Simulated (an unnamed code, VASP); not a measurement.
P: VASP beside the unnamed code

```
P
1.0
     3.46884    0.00000    0.00000
    -1.73442    3.00410    0.00000
     0.00000    0.00000   14.22229
P
9
Direct
  0.50000 0.50000 0.05454
  0.50000 0.00000 0.72121
  0.00000 0.50000 0.38787
  0.50000 0.50000 0.61213
  0.50000 0.00000 0.27879
  0.00000 0.50000 0.94546
  0.00000 0.00000 0.50000
  0.00000 0.00000 0.16667
  0.00000 0.00000 0.83333
```

Alike in both runs: functional PBE; k mesh 12 × 12 × 4; occupations gaussian, width 0.1 eV; no spin polarisation.

The unnamed code relaxed the structure, and its values are those at the end. VASP's run is a single point on that final structure, the one shown.

|  | VASP | unnamed code |
| --- | --- | --- |
| version | VASP 6.6.1 | unnamed code |
| potentials or method | VASP PAW PBE potentials, release 64 (P) | scalar-relativistic, plane waves, PAW |
| plane-wave cutoff (eV) | 520 | 420 |
| valence electrons in the cell | 45 | 45 |

The unnamed code gave:

- gap on the k mesh at the Fermi level (eV): none
- pressure (GPa): 0.0
- rms of the force components (eV/Å): 0.000

Problem. What did VASP give for the same quantities?

Solution. gap on the k mesh at the Fermi level (eV): none; pressure (GPa): -0.2; rms of the force components (eV/Å): 0.003.

A gap of «none» marks a metal or a gap that the smearing closes.

Time and hardware:

- unnamed code: 80 s of wall time on 1 thread of an Arm Neoverse V2, started by `dft run input.yaml --threads 1 --pin off --max-ram 2560MiB --backend cpu --events-out ev --progress --plain --runs-dir out`.

Each run was timed once on a shared host, so it is rough. The unnamed code's time covers its whole relaxation, of 4 steps. The unnamed code was a development build. These times show the scale of the cost.
